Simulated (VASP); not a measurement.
# Ta2N (P-3m1) in VASP: settings compared, part 2 of 2

VASP 6.6.1.

## 3. Single point, PBE0

Input file POSCAR:

```
Ta2N
1.0
    3.1128615060      0.0000000000      0.0000000000
   -1.5564307530      2.6958171426      0.0000000000
    0.0000000000      0.0000000000      4.8698410000
Ta N
2 1
Direct
    0.3333333333      0.6666666667      0.2547110000
    0.6666666667      0.3333333333      0.7452890000
    0.0000000000      0.0000000000      0.0000000000
```

Input file INCAR.step1:

```
SYSTEM = Ta2N
PREC = Accurate ; ENCUT = 520
EDIFF = 1E-5 ; ISMEAR = -1
SIGMA = 0.05 ; LREAL = .False.
LASPH = .True. ; NELM = 80
ALGO = Normal ; ISIF = 2
LWAVE = .True. ; LCHARG = .False.
GGA = PE ; NBANDS = 20
```

Input file INCAR.step2:

```
SYSTEM = Ta2N
PREC = Accurate ; ENCUT = 520
EDIFF = 1E-7 ; ISMEAR = -1
SIGMA = 0.05 ; LREAL = .False.
LASPH = .True. ; NELM = 80
ALGO = Normal ; ISIF = 2
LWAVE = .False. ; LCHARG = .False.
GGA = PE ; LHFCALC = .True.
AEXX = 0.25 ; PRECFOCK = Normal
ISTART = 1 ; NBANDS = 20
```

Input file KPOINTS:

```
Automatic mesh
0
Gamma
  5 5 3
  0 0 0
```

Potentials or basis: VASP PAW PBE potentials, release 64 (Ta_pv, N).

Command:

```
$ cat potpaw_PBE.64/Ta_pv/POTCAR potpaw_PBE.64/N/POTCAR > POTCAR
$ cp INCAR.step1 INCAR
$ mpirun -np 1 vasp_std > vasp.out
$ cp INCAR.step2 INCAR
$ mpirun -np 1 vasp_std > vasp.out
```

OUTCAR:

```text
SYSTEM = Ta2N
   PREC = Accurate
   ENCUT = 520
   EDIFF = 1E-7
   ISMEAR = -1
   LREAL = .False.
   LASPH = .True.
   NELM = 80
   ISIF = 2
   GGA = PE
   LHFCALC = .True.
   AEXX = 0.25
   PRECFOCK = Normal
   ISTART = 1

 ion  position               nearest neighbor table
   1  0.333  0.667  0.255-   3 2.18   3 2.18   3 2.18   2 2.99   2 2.99   2 2.99   2 3.06   2 3.06
                             2 3.06
   2  0.667  0.333  0.745-   3 2.18   3 2.18   3 2.18   1 2.99   1 2.99   1 2.99   1 3.06   1 3.06
                             1 3.06
   3  0.000  0.000  0.000-   1 2.18   2 2.18   1 2.18   2 2.18   2 2.18   1 2.18

  LATTYP: Found a hexagonal cell.
 ALAT       =     3.1128615060
 C/A-ratio  =     1.5644258476

  Lattice vectors:

 A1 = (   3.1128615060,   0.0000000000,   0.0000000000)
 A2 = (  -1.5564307530,   2.6958171426,   0.0000000000)
 A3 = (   0.0000000000,   0.0000000000,   4.8698410000)

Analysis of symmetry for initial positions (statically):
=====================================================================
 Subroutine PRICEL returns:
 Original cell was already a primitive cell.

 Routine SETGRP: Setting up the symmetry group for a
 hexagonal supercell.

 Subroutine GETGRP returns: Found 12 space group operations
 (whereof 12 operations were pure point group operations)
 out of a pool of 24 trial point group operations.

The static configuration has the point symmetry D_3d.

Analysis of symmetry for dynamics (positions and initial velocities):
=====================================================================
 Subroutine PRICEL returns:
 Original cell was already a primitive cell.

 Routine SETGRP: Setting up the symmetry group for a
 hexagonal supercell.

 Subroutine GETGRP returns: Found 12 space group operations
 (whereof 12 operations were pure point group operations)
 out of a pool of 24 trial point group operations.

The dynamic configuration has the point symmetry D_3d.

 Subroutine INISYM returns: Found 12 space group operations
 (whereof 12 operations are pure point group operations),
 and found     1 'primitive' translations

----------------------------------------------------------------------------------------

                                     Primitive cell

  volume of cell :      40.8663

  direct lattice vectors                    reciprocal lattice vectors
     3.112861506  0.000000000  0.000000000     0.321247829  0.185472520  0.000000000
    -1.556430753  2.695817143  0.000000000     0.000000000  0.370945041  0.000000000
     0.000000000  0.000000000  4.869841000     0.000000000  0.000000000  0.205345513

  length of vectors
     3.112861506  3.112861506  4.869841000     0.370945041  0.370945041  0.205345513

  position of ions in fractional coordinates (direct lattice)
     0.333333333  0.666666667  0.254711000
     0.666666667  0.333333333  0.745289000
     0.000000000  0.000000000  0.000000000

  ion indices of the primitive-cell ions
   primitive index   ion index
                 1           1
                 2           2
                 3           3
[... 32 lines left out ...]
  0.200000  0.200000  0.000000      6.000000
  0.400000  0.200000  0.000000      6.000000
  0.000000  0.000000  0.333333      2.000000
  0.200000 -0.000000  0.333333      6.000000
  0.000000  0.200000  0.333333      6.000000
  0.400000 -0.000000  0.333333      6.000000
  0.000000  0.400000  0.333333      6.000000
  0.200000  0.200000  0.333333     12.000000
  0.400000  0.200000  0.333333     12.000000
   k-points           NKPTS =     12   k-points in BZ     NKDIM =     75   number of bands    NBANDS=     20
   number of dos      NEDOS =    301   number of ions     NIONS =      3
   total plane-waves  NPLWV =  20736
   dimension x,y,z NGX =    24 NGY =   24 NGZ =   36
   dimension x,y,z NGXF=    48 NGYF=   48 NGZF=   72
   ions per type =               2   1
   NGX,Y,Z   is equivalent  to a cutoff of  12.82, 12.82, 12.29 a.u.
   NGXF,Y,Z  is equivalent  to a cutoff of  25.63, 25.63, 24.58 a.u.
 SYSTEM =  Ta2N
   PREC   = accura    normal or accurate (medium, high low for compatibility)
   ISTART =      1    job   : 0-new  1-cont  2-samecut
   ICHARG =      0    charge: 1-file 2-atom 10-const
   ISPIN  =      1    spin polarized calculation?
   LNONCOLLINEAR =      F non collinear calculations
   LSORBIT =      F    spin-orbit coupling
   LASPH  =      T    aspherical Exc in radial PAW
   ENCUT  =  520.0 eV  38.22 Ry    6.18 a.u.   5.79  5.79  9.05*2*pi/ulx,y,z
   NELM   =     80;   NELMIN=  2; NELMDL=  0     # of ELM steps
   EDIFF  = 0.1E-06   stopping-criterion for ELM
   LREAL  =      F    real-space projection
   EDIFFG = 0.1E-05   stopping-criterion for IOM
   NSW    =      0    number of steps for IOM
   IBRION =     -1    ionic relax: 0-MD 1-quasi-New 2-CG
   NFREE  =      0    steps in history (QN), initial steepest desc. (CG)
   ISIF   =      2    stress and relaxation
   ISYM   =      3    0-nonsym 1-usesym 2-fastsym
   POTIM  = 0.5000    time-step for ionic-motion
   TEBEG  =    0.0;   TEEND  =   0.0 temperature during run
   PSTRESS=    0.0 pullay stress
   NELECT =      27.0000    total number of electrons
   NUPDOWN=      -1.0000    fix difference up-down
   EMIN   =  10.00;   EMAX   =-10.00  energy-range for DOS
   EFERMI =   0.00;   METHOD = LEGACY
   ISMEAR =    -1;   SIGMA  =   0.05  broadening in eV -4-tet -1-fermi 0-gaus
   EFERMI_NEDOS =   21; number of points for ismear=-14 and -15
   IALGO  =     38    algorithm
   IMIX   =      1    mixing-type and parameters
     AMIX     =   0.40;   BMIX     =  1.00
     AMIX_MAG =   1.60;   BMIX_MAG =  1.00
  volume/ion in A,a.u.               =      13.62        91.93
  Fermi-wavevector in a.u.,A,eV,Ry     =   1.425852  2.694469 27.661374  2.033054
  Thomas-Fermi vector in A             =   2.546192
   LORBIT       =      0    0 simple, 1 ext, 2 COOP (PROOUT), +10 PAW based schemes
   GGA     = PE    functional components
   LHFCALC =     T    Hartree Fock is set to
   PRECFOCK=normal    Normal, Fast or Accurate (Low or Medium for compatibility)
   ENCUT4O =  -1.0   cutoff for four orbital integrals eV
   NKREDX  =     1    reduce k-point grid by
   NKREDY  =     1    reduce k-point grid by
   NKREDZ  =     1    reduce k-point grid by
   AEXX    =    0.2500 exact exchange contribution
   HFSCREEN=    0.0000 screening length (either q_TF or 0.3 A-1)
   HFSCREENC=   0.0000 screening length for correlation (either q_TF or 0.3 A-1)
   ENCUTFOCK=  -1.0 apply spherical cutoff to Coloumb kernel
   IVDW    =     0    specifies the selected vdW correction
   LEPSILON=     F    determine dielectric tensor
   LRPA    =     F    only Hartree local field effects (RPA)
 non-spin polarized calculation
  energy-cutoff  :      520.00
  volume of cell :       40.87
 maximum number of plane-waves:      1108
 NGX is ok and might be reduce to    24

 number of electron      26.9999996 magnetization

 Free energy of the ion-electron system (eV)
  ---------------------------------------------------
  ext. energy  EPLUGINS =         0.00000000
  ---------------------------------------------------
  free energy    TOTEN  =       -42.84406959 eV

  energy without entropy =      -42.83941257  energy(sigma->0) =      -42.84174108

 E-fermi :   7.3387     XC(G=0): -10.0895

 val. band max:        7.2829126283   @ k =   0.0000   0.4000   0.3333
 cond. band min:       7.9311513759   @ k =   0.2000  -0.0000   0.0000
 fundamental gap:      0.6482387476
 Fermi energy:         7.3386562833

 k-point     1 :       0.0000    0.0000    0.0000
  band No.  band energies     occupation
      1     -31.3668      2.00000
      2     -30.5336      2.00000
      3     -30.5336      2.00000
      4     -30.4036      2.00000
      5     -30.4036      2.00000
      6     -30.2657      2.00000
[... 265 lines left out ...]
     19      13.4911      0.00000
     20      14.1451      0.00000

------------------------ aborting loop because EDIFF is reached ----------------------------------------

  FORCE on cell =-STRESS in cart. coord.  units (eV):
  Direction    XX          YY          ZZ          XY          YZ          ZX
  --------------------------------------------------------------------------------------
  -------------------------------------------------------------------------------------
  Total       -2.8595575     -2.8595575     -0.5563331      0.0000000      0.0000000      0.0000000
  in kB     -112.1100146   -112.1100146    -21.8112466      0.0000000      0.0000000      0.0000000
  external PRESSURE =     -82.0104253 kB  Pullay stress =       0.0000000 kB

 VOLUME and BASIS-vectors are now :
 -----------------------------------------------------------------------------
  energy-cutoff  :      520.00
  volume of cell :       40.87
      direct lattice vectors                 reciprocal lattice vectors
     3.112861506  0.000000000  0.000000000     0.321247829  0.185472520  0.000000000
    -1.556430753  2.695817143  0.000000000     0.000000000  0.370945041  0.000000000
     0.000000000  0.000000000  4.869841000     0.000000000  0.000000000  0.205345513

 POSITION                                       TOTAL-FORCE (eV/Angst)
 -----------------------------------------------------------------------------------
     -0.00000      1.79721      1.24040        -0.000000      0.000000     -0.774206
      1.55643      0.89861      3.62944         0.000000     -0.000000      0.774206
      0.00000      0.00000      0.00000         0.000000      0.000000      0.000000
 -----------------------------------------------------------------------------------
    total drift:                                0.000000      0.000000     -0.000000

  FREE ENERGIE OF THE ION-ELECTRON SYSTEM (eV)
  ---------------------------------------------------
  free  energy   TOTEN  =       -42.8440695937 eV

  energy  without entropy=      -42.8394125687  energy(sigma->0) =      -42.84174108
```

It took 36 min on 1 thread of Intel Xeon Platinum 8259CL at 2.50GHz (Skylake/Cascade Lake), shared host; peak memory 0.18 GiB.

What came out:

| Quantity | Value |
| --- | --- |
| Free energy | -42.8441 eV |
| Pressure | -8.2 GPa |
| Largest force | 0.774 eV/Å |
| Band gap on the k mesh | zero (an odd number of electrons rules out a gap without spin polarisation) |

Forces on the atoms (eV/Å):
```
Ta   0.000  0.000 -0.774
Ta   0.000  0.000  0.774
N    0.000  0.000  0.000
```

Caveat: the k points lie up to 0.47 Å⁻¹ apart, too coarse for converged energies and pressures of a metal; the PAW data sets were made with another functional, which shifts forces and pressure a little; spin-orbit coupling is left out, which moves the levels of the heavy elements.

## 4. Single point, PBEsol-based global hybrid with 25 % exact exchange

POSCAR is that of step 3.

Input file INCAR.step1:

```
ALGO = Normal ; EDIFF = 1E-5
ENCUT = 520 ; GGA = PE
ISIF = 2 ; ISMEAR = -1
LASPH = T ; LCHARG = F
LREAL = F ; LWAVE = T
NBANDS = 20 ; NELM = 80
PREC = Accurate ; SIGMA = 0.05
```

Input file INCAR.step2:

```
AEXX = 0.25 ; ALGO = Normal
EDIFF = 1E-6 ; ENCUT = 520
GGA = PS ; ISIF = 2
ISMEAR = -1 ; ISTART = 1
LASPH = T ; LCHARG = F
LHFCALC = T ; LREAL = F
LWAVE = F ; NBANDS = 20
NELM = 80 ; PREC = Accurate
PRECFOCK = Normal ; SIGMA = 0.05
```

Input file KPOINTS:

```
k-points
0
Gamma
  5 5 3
```

Command:

```
$ cat potpaw_PBE.64/Ta_pv/POTCAR potpaw_PBE.64/N/POTCAR > POTCAR
$ cp INCAR.step1 INCAR
$ mpirun -np 1 vasp_std > vasp.out
$ cp INCAR.step2 INCAR
$ mpirun -np 1 vasp_std > vasp.out
```

Wall time 25 min (1 thread of Intel Xeon Platinum 8259CL at 2.50GHz (Skylake/Cascade Lake), shared host); peak memory 0.18 GiB.

Results (log left out):

| Quantity | Value |
| --- | --- |
| Free energy | -44.2479 eV |
| Pressure | -13.7 GPa |
| Largest force | 0.934 eV/Å |
| Band gap on the k mesh | zero (an odd number of electrons rules out a gap without spin polarisation) |

Forces on the atoms (eV/Å):
```
Ta   0.000  0.000 -0.934
Ta   0.000  0.000  0.934
N    0.000  0.000  0.000
```

Stress tensor (GPa, compression positive):
```
-16.60   0.00   0.00
  0.00 -16.60   0.00
  0.00   0.00  -7.80
```

Levels at points of the mesh, in eV from the Fermi level:
```
           k point  band 10  band 11  band 12  band 13  band 14  band 15  band 16  band 17
(0.00, 0.00, 0.00)    -7.25    -6.15    -0.86    -0.33    -0.33     0.78     1.02     1.02
```

Caveat: the k points lie up to 0.47 Å⁻¹ apart, too coarse for converged energies and pressures of a metal; the PAW data sets were made with another functional, which shifts forces and pressure a little; spin-orbit coupling is left out, which moves the levels of the heavy elements.

## 5. Summary

| level | potentials or basis | spin | cutoff (eV) | smearing | grid for exact exchange (PRECFOCK) | share of exact exchange | gap on the mesh (eV) | pressure (GPa) | largest force (eV/Å) |
| --- | --- | --- | --- | --- | --- | --- | --- | --- | --- |
| r2SCAN | VASP PAW PBE potentials, release 64 (Ta_sv_GW, N) | non-collinear, zero start, SOC | 770 | fermi-dirac 0.1 eV | - | - | - | -5.1 | 0.38 |
| PBE0 | VASP PAW PBE potentials, release 64 (Ta_pv, N) | off | 520 | fermi-dirac 0.05 eV | Normal | 0.25 | none | -8.2 | 0.77 |
| PBEsol-based global hybrid with 25 % exact exchange | VASP PAW PBE potentials, release 64 (Ta_pv, N) | off | 520 | fermi-dirac 0.05 eV | Normal | 0.25 | none | -13.7 | 0.93 |

Alike in all rows: task single point; cell as given; k mesh 5 × 5 × 3.

Caveats: all runs use coarse meshes; the PAW data sets were made with another functional, which shifts forces and pressure a little; spin-orbit coupling is left out, which moves the levels of the heavy elements (at least some runs).

Absolute energies hang on the potentials; compare differences alone.

The gap in the log of VASP goes by the Fermi energy; the results here count the filled bands.